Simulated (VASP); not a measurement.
# Al12Cl in VASP: further runs

Runs on Al12Cl. Level: PBE. Tasks: relaxation of the atoms.

All numbers are computed with VASP 6.6.1; they aren't measurements. Logs are shortened: lines on timing, memory, paths and dates and some standing lists are left out, and cuts for length are marked.

### Step 1. The cell of the first run

The cell holds a slab with vacuum, 13 atoms: a = 5.714 Å, b = 5.714 Å, c = 20.101 Å, α = 90.00°, β = 90.00°, γ = 120.00°.

### Step 2. Relaxation of the atoms, PBE

Contents of INCAR:

```
ALGO     = Normal         # electronic algorithm
DIPOL    = 0.5 0.5 0.331
EDIFF    = 1E-6           # SCF threshold, eV
EDIFFG   = -0.025         # ionic threshold
ENCUT    = 520            # plane-wave cutoff, eV
GGA      = PE             # functional
IBRION   = 2              # ionic algorithm
IDIPOL   = 3            
ISIF     = 2              # what is computed and relaxed
ISMEAR   = 0              # smearing method
LASPH    = T              # aspherical terms in the spheres
LCHARG   = F              # write CHGCAR
LDIPOL   = T            
LREAL    = F              # projectors in reciprocal space
LWAVE    = F              # write WAVECAR
NELM     = 80             # most SCF steps
NSW      = 36             # ionic steps
PREC     = Accurate       # precision mode
SIGMA    = 0.1            # smearing width, eV
```

Contents of KPOINTS:

```
k-points
0
Gamma
  6 6 1
```

Contents of POSCAR:

```
Al12Cl
1.0
    5.7135165838      0.0000000000      0.0000000000
   -2.8567582919      4.9480505065      0.0000000000
    0.0000000000      0.0000000000     20.1013781901
Al Cl
12 1
Selective dynamics
Direct
    0.3333333333      0.1666666667      0.1989913310  F F F
    0.3333333333      0.6666666667      0.1989913310  F F F
    0.8333333333      0.1666666667      0.1989913310  F F F
    0.8333333333      0.6666666667      0.1989913310  F F F
    0.1666666667      0.3333333333      0.3134471574  F F F
    0.1666666667      0.8333333333      0.3134471574  F F F
    0.6666666667      0.3333333333      0.3134471574  F F F
    0.6666666667      0.8333333333      0.3134471574  F F F
    0.0000000000      0.0000000000      0.4278999235  F F F
    0.0000000000      0.5000000000      0.4278999235  F F F
    0.5000000000      0.0000000000      0.4278999235  F F F
    0.5000000000      0.5000000000      0.4278999235  F F F
    0.0000000000      0.0000000000      0.5393350688  F F T
```

Potentials or basis: VASP PAW PBE potentials, release 64 (Al, Cl).

Launch:

```bash
$ cat potpaw_PBE.64/Al/POTCAR potpaw_PBE.64/Cl/POTCAR > POTCAR
$ mpirun -np 1 vasp_std > vasp.out
```

OUTCAR:

```text
EDIFF = 1E-6
   EDIFFG = -0.025
   ENCUT = 520
   GGA = PE
   IBRION = 2
   ISIF = 2
   ISMEAR = 0
   LASPH = T
   LREAL = F
   NELM = 80
   NSW = 36
   PREC = Accurate

 ion  position               nearest neighbor table
   1  0.333  0.167  0.199-   5 2.83   6 2.83   7 2.83   4 2.86   2 2.86   2 2.86   4 2.86   3 2.86
                             3 2.86
   2  0.333  0.667  0.199-   6 2.83   5 2.83   8 2.83   3 2.86   1 2.86   1 2.86   3 2.86   4 2.86
                             4 2.86
   3  0.833  0.167  0.199-   7 2.83   8 2.83   5 2.83   4 2.86   2 2.86   4 2.86   2 2.86   1 2.86
                             1 2.86
   4  0.833  0.667  0.199-   8 2.83   7 2.83   6 2.83   3 2.86   1 2.86   3 2.86   1 2.86   2 2.86
                             2 2.86
   5  0.167  0.333  0.313-   9 2.83  12 2.83  10 2.83   1 2.83   2 2.83   3 2.83   8 2.86   6 2.86
                             6 2.86   8 2.86   7 2.86   7 2.86
   6  0.167  0.833  0.313-  10 2.83  11 2.83   9 2.83   2 2.83   1 2.83   4 2.83   7 2.86   5 2.86
                             5 2.86   7 2.86   8 2.86   8 2.86
   7  0.667  0.333  0.313-  11 2.83  10 2.83  12 2.83   3 2.83   4 2.83   1 2.83   8 2.86   6 2.86
                             8 2.86   6 2.86   5 2.86   5 2.86
   8  0.667  0.833  0.313-  12 2.83   9 2.83  11 2.83   4 2.83   3 2.83   2 2.83   7 2.86   5 2.86
                             7 2.86   5 2.86   6 2.86   6 2.86
   9  0.000  0.000  0.428-  13 2.24   5 2.83   8 2.83   6 2.83  12 2.86  10 2.86  10 2.86  12 2.86
                            11 2.86  11 2.86
  10  0.000  0.500  0.428-   6 2.83   7 2.83   5 2.83   9 2.86  11 2.86   9 2.86  11 2.86  12 2.86
                            12 2.86
  11  0.500  0.000  0.428-   7 2.83   6 2.83   8 2.83  10 2.86  12 2.86  12 2.86  10 2.86   9 2.86
                             9 2.86
  12  0.500  0.500  0.428-   8 2.83   5 2.83   7 2.83   9 2.86  11 2.86  11 2.86   9 2.86  10 2.86
                            10 2.86
  13  0.000  0.000  0.539-   9 2.24

  LATTYP: Found a hexagonal cell.
 ALAT       =     5.7135165838
 C/A-ratio  =     3.5182147274

  Lattice vectors:

 A1 = (   5.7135165838,   0.0000000000,   0.0000000000)
 A2 = (  -2.8567582919,   4.9480505065,   0.0000000000)
 A3 = (   0.0000000000,   0.0000000000,  20.1013781901)

Analysis of symmetry for initial positions (statically):
=====================================================================
 Subroutine PRICEL returns:
 Original cell was already a primitive cell.

 Routine SETGRP: Setting up the symmetry group for a
 hexagonal supercell.

 Subroutine GETGRP returns: Found  6 space group operations
 (whereof  6 operations were pure point group operations)
 out of a pool of 24 trial point group operations.

The static configuration has the point symmetry C_3v.

Analysis of symmetry for dynamics (positions and initial velocities):
=====================================================================
 Subroutine PRICEL returns:
 Original cell was already a primitive cell.

 Routine SETGRP: Setting up the symmetry group for a
 hexagonal supercell.

 Subroutine GETGRP returns: Found  6 space group operations
 (whereof  6 operations were pure point group operations)
 out of a pool of 24 trial point group operations.

The dynamic configuration has the point symmetry C_3v.

Analysis of constrained symmetry for selective dynamics:
=====================================================================
 Subroutine PRICEL returns:
 Original cell was already a primitive cell.

 Routine SETGRP: Setting up the symmetry group for a
 hexagonal supercell.

 Subroutine GETGRP returns: Found  6 space group operations
 (whereof  6 operations were pure point group operations)
 out of a pool of 24 trial point group operations.

The constrained configuration has the point symmetry C_3v.

 Subroutine INISYM returns: Found  6 space group operations
 (whereof  6 operations are pure point group operations),
 and found     1 'primitive' translations

----------------------------------------------------------------------------------------

                                     Primitive cell

  volume of cell :     568.2814

  direct lattice vectors                    reciprocal lattice vectors
[... 58 lines left out ...]

 Subroutine IBZKPT returns following result:
 ===========================================

 Found      7 irreducible k-points:

 Following reciprocal coordinates:
            Coordinates               Weight
  0.000000  0.000000  0.000000      1.000000
  0.166667  0.000000  0.000000      6.000000
  0.333333  0.000000  0.000000      6.000000
  0.500000  0.000000  0.000000      3.000000
  0.166667  0.166667  0.000000      6.000000
  0.333333  0.166667  0.000000     12.000000
  0.333333  0.333333  0.000000      2.000000
   k-points           NKPTS =      7   k-points in BZ     NKDIM =      7   number of bands    NBANDS=     28
   number of dos      NEDOS =    301   number of ions     NIONS =     13
   total plane-waves  NPLWV = 264600
   dimension x,y,z NGX =    42 NGY =   42 NGZ =  150
   dimension x,y,z NGXF=    84 NGYF=   84 NGZF=  300
   ions per type =              12   1
   NGX,Y,Z   is equivalent  to a cutoff of  12.22, 12.22, 12.41 a.u.
   NGXF,Y,Z  is equivalent  to a cutoff of  24.44, 24.44, 24.81 a.u.
 SYSTEM =  unknown system
   PREC   = accura    normal or accurate (medium, high low for compatibility)
   ISTART =      0    job   : 0-new  1-cont  2-samecut
   ICHARG =      2    charge: 1-file 2-atom 10-const
   ISPIN  =      1    spin polarized calculation?
   LNONCOLLINEAR =      F non collinear calculations
   LSORBIT =      F    spin-orbit coupling
   LASPH  =      T    aspherical Exc in radial PAW
   ENCUT  =  520.0 eV  38.22 Ry    6.18 a.u.  10.62 10.62 37.38*2*pi/ulx,y,z
   NELM   =     80;   NELMIN=  2; NELMDL= -5     # of ELM steps
   EDIFF  = 0.1E-05   stopping-criterion for ELM
   LREAL  =      F    real-space projection
   EDIFFG = -.3E-01   stopping-criterion for IOM
   NSW    =     36    number of steps for IOM
   IBRION =      2    ionic relax: 0-MD 1-quasi-New 2-CG
   NFREE  =      1    steps in history (QN), initial steepest desc. (CG)
   ISIF   =      2    stress and relaxation
   ISYM   =      2    0-nonsym 1-usesym 2-fastsym
   POTIM  = 0.5000    time-step for ionic-motion
   TEBEG  =    0.0;   TEEND  =   0.0 temperature during run
   PSTRESS=    0.0 pullay stress
   NELECT =      43.0000    total number of electrons
   NUPDOWN=      -1.0000    fix difference up-down
   EMIN   =  10.00;   EMAX   =-10.00  energy-range for DOS
   EFERMI =   0.00;   METHOD = LEGACY
   ISMEAR =     0;   SIGMA  =   0.10  broadening in eV -4-tet -1-fermi 0-gaus
   EFERMI_NEDOS =   21; number of points for ismear=-14 and -15
   IALGO  =     38    algorithm
   IMIX   =      4    mixing-type and parameters
     AMIX     =   0.40;   BMIX     =  1.00
     AMIX_MAG =   1.60;   BMIX_MAG =  1.00
  volume/ion in A,a.u.               =      43.71       295.00
  Fermi-wavevector in a.u.,A,eV,Ry     =   0.692431  1.308505  6.523459  0.479461
  Thomas-Fermi vector in A             =   1.774362
   LORBIT       =      0    0 simple, 1 ext, 2 COOP (PROOUT), +10 PAW based schemes
   GGA     = PE    functional components
   LHFCALC =     F    Hartree Fock is set to
   AEXX    =    0.0000 exact exchange contribution
   IVDW    =     0    specifies the selected vdW correction
   LEPSILON=     F    determine dielectric tensor
   LRPA    =     F    only Hartree local field effects (RPA)
 conjugate gradient relaxation of ions
 non-spin polarized calculation
 Gauss-broadening in eV      SIGMA  =   0.10
  energy-cutoff  :      520.00
  volume of cell :      568.28
 maximum number of plane-waves:     15351
   NGX = 21   NGY = 21   NGZ = 75

 dipolmoment           0.000000      0.000000     -0.120277 electrons x Angstroem

 number of electron      43.0000001 magnetization

 dipolmoment           0.000000      0.000000      0.218776 electrons x Angstroem

 Free energy of the ion-electron system (eV)
  ---------------------------------------------------
  ext. energy  EPLUGINS =         0.00000000
  ---------------------------------------------------
  free energy    TOTEN  =       -45.71092721 eV

  energy without entropy =      -45.66971307  energy(sigma->0) =      -45.69032014

 E-fermi :   0.1658     XC(G=0):  -4.8083

 val. band max:        0.1561860631   @ k =   0.3333   0.1667   0.0000
 cond. band min:       0.2408722490   @ k =   0.1667   0.1667   0.0000
 fundamental gap:      0.0846861860
 Fermi energy:         0.1658459041

 k-point     1 :       0.0000    0.0000    0.0000
  band No.  band energies     occupation
      1     -15.0275      2.00000
      2     -10.4662      2.00000
      3      -8.7497      2.00000
      4      -6.1324      2.00000
      5      -4.7751      2.00000
      6      -4.6389      2.00000
[... 206 lines left out ...]
     27       2.4586      0.00000
     28       2.7732      0.00000

------------------------ aborting loop because EDIFF is reached ----------------------------------------

 vacuum level on the upper side and lower side of the slab       (xc-potential included)         0.338        -1.070

  FORCE on cell =-STRESS in cart. coord.  units (eV):
  Direction    XX          YY          ZZ          XY          YZ          ZX
  --------------------------------------------------------------------------------------
  -------------------------------------------------------------------------------------
  Total       -2.4134601     -2.4134601      0.5477034      0.0000000     -0.0000000      0.0000000
  in kB       -6.8043595     -6.8043595      1.5441609      0.0000000     -0.0000000      0.0000000
  external PRESSURE =      -4.0215194 kB  Pullay stress =       0.0000000 kB

 VOLUME and BASIS-vectors are now :
 -----------------------------------------------------------------------------
  energy-cutoff  :      520.00
  volume of cell :      568.28
      direct lattice vectors                 reciprocal lattice vectors
     5.713516584  0.000000000  0.000000000     0.175023558  0.101049898  0.000000000
    -2.856758292  4.948050506  0.000000000     0.000000000  0.202099796  0.000000000
     0.000000000  0.000000000 20.101378190     0.000000000  0.000000000  0.049747833

 POSITION                                       TOTAL-FORCE (eV/Angst)
 -----------------------------------------------------------------------------------
      1.42838      0.82468      4.00000         0.043979      0.025392     -0.051979
     -0.00000      3.29870      4.00000         0.000000     -0.000000     -0.031801
      4.28514      0.82468      4.00000        -0.043979      0.025392     -0.051979
      2.85676      3.29870      4.00000         0.000000     -0.050783     -0.051979
      0.00000      1.64935      6.30072         0.000000      0.102124      0.069903
     -1.42838      4.12338      6.30072         0.088442     -0.051062      0.069903
      2.85676      1.64935      6.30072         0.000000     -0.000000     -0.093392
      1.42838      4.12338      6.30072        -0.088442     -0.051062      0.069903
      0.00000      0.00000      8.60138         0.000000     -0.000000      0.723478
     -1.42838      2.47403      8.60138        -0.040400     -0.023325     -0.210394
      2.85676      0.00000      8.60138         0.000000      0.046650     -0.210394
      1.42838      2.47403      8.60138         0.040400     -0.023325     -0.210394
      0.00000      0.00000     10.84138         0.000000     -0.000000     -0.020875
 -----------------------------------------------------------------------------------
    total drift:                                0.000000     -0.000000      0.001497

  FREE ENERGIE OF THE ION-ELECTRON SYSTEM (eV)
  ---------------------------------------------------
  free  energy   TOTEN  =       -45.7109272097 eV

  energy  without entropy=      -45.6697130663  energy(sigma->0) =      -45.69032014

 reached required accuracy - stopping structural energy minimisation

 vacuum level on the upper side and lower side of the slab         5.067         3.800
```

Wall time 3.3 min (1 thread of Intel Xeon (Emerald Rapids), shared host); peak memory 0.6 GiB.

Results:

* Free energy: -45.7109 eV
* Band gap on the k mesh: zero (an odd number of electrons rules out a gap without spin polarisation)

Final structure:
```
CELL_PARAMETERS angstrom
5.71352 0.00000 0.00000
-2.85676 4.94805 0.00000
0.00000 0.00000 20.10138
ATOMIC_POSITIONS crystal
Al 0.33333 0.16667 0.19899
Al 0.33333 0.66667 0.19899
Al 0.83333 0.16667 0.19899
Al 0.83333 0.66667 0.19899
Al 0.16667 0.33333 0.31345
Al 0.16667 0.83333 0.31345
Al 0.66667 0.33333 0.31345
Al 0.66667 0.83333 0.31345
Al 0.00000 0.00000 0.42790
Al 0.00000 0.50000 0.42790
Al 0.50000 0.00000 0.42790
Al 0.50000 0.50000 0.42790
Cl 0.00000 0.00000 0.53934
```

Caveat: the relaxation stopped at its first step, so nothing moved.

### Step 3. Relaxation of the atoms, PBE

Contents of INCAR:

```
ALGO = Normal
DIPOL = 0.5 0.5 0.329
EDIFF = 1E-6
EDIFFG = -0.025
ENCUT = 520
GGA = PE
IBRION = 2
IDIPOL = 3
ISIF = 2
ISMEAR = 0
LASPH = True
LCHARG = False
LDIPOL = True
LREAL = False
LWAVE = False
NELM = 80
NSW = 36
PREC = Accurate
SIGMA = 0.1
```

KPOINTS is that of step 2.

Changes to POSCAR since step 2:

```diff
@@ -21,2 +21,2 @@
     0.5000000000      0.5000000000      0.4278999235  F F F
-    0.0000000000      0.0000000000      0.5393350688  F F T
+    0.3333333333      0.1666666667      0.5096133065  F F T
```

Potentials or basis: VASP PAW PBE potentials, release 64 (Al, Cl).

Launch:

```bash
$ cat potpaw_PBE.64/Al/POTCAR potpaw_PBE.64/Cl/POTCAR > POTCAR
$ mpirun -np 1 vasp_std > vasp.out
```

Wall time 20 min (1 thread of Intel Xeon (Emerald Rapids), shared host); peak memory 0.67 GiB.

The run converged. Its results:

* Free energy: -45.6255 eV
* Energy gained by relaxing: 35.9 meV/atom
* Ionic steps: 5
* Band gap on the k mesh: zero (an odd number of electrons rules out a gap without spin polarisation)

Step by step:
| step | energy change (eV) | largest force on free atoms (eV/Å) | pressure (GPa) |
| --- | --- | --- | --- |
| 1 | 0.0000 | 2.5669 | 0.28 |
| 2 | -0.2551 | 1.5903 | 0.00 |
| 3 | -0.4539 | 0.3204 | -0.61 |
| 4 | -0.4663 | 0.0733 | -0.53 |
| 5 | -0.4669 | 0.0011 | -0.50 |

Final structure:
```cif
data_structure
_symmetry_space_group_name_H-M 'P 1'
_symmetry_Int_Tables_number 1
_cell_length_a 5.7135
_cell_length_b 5.7135
_cell_length_c 20.1014
_cell_angle_alpha 90.000
_cell_angle_beta 90.000
_cell_angle_gamma 120.000
_cell_volume 568.28
loop_
_atom_site_label
_atom_site_type_symbol
_atom_site_fract_x
_atom_site_fract_y
_atom_site_fract_z
_atom_site_occupancy
Al1 Al 0.33333 0.16667 0.19899 1
Al2 Al 0.33333 0.66667 0.19899 1
Al3 Al 0.83333 0.16667 0.19899 1
Al4 Al 0.83333 0.66667 0.19899 1
Al5 Al 0.16667 0.33333 0.31345 1
Al6 Al 0.16667 0.83333 0.31345 1
Al7 Al 0.66667 0.33333 0.31345 1
Al8 Al 0.66667 0.83333 0.31345 1
Al9 Al 0.00000 0.00000 0.42790 1
Al10 Al 0.00000 0.50000 0.42790 1
Al11 Al 0.50000 0.00000 0.42790 1
Al12 Al 0.50000 0.50000 0.42790 1
Cl1 Cl 0.33333 0.16667 0.53028 1
```

Levels at points of the mesh, in eV from the Fermi level:
| k point | band 20 | band 21 | band 22 | band 23 | band 24 | band 25 |
| --- | --- | --- | --- | --- | --- | --- |
| (0.00, 0.00, 0.00) | -2.05 | -0.43 | -0.43 | -0.26 | 0.00 | 0.08 |
| (0.50, 0.00, 0.00) | -0.49 | -0.30 | -0.08 | 0.83 | 0.94 | 1.33 |

The gap in the log of VASP goes by the Fermi energy; the results here count the filled bands.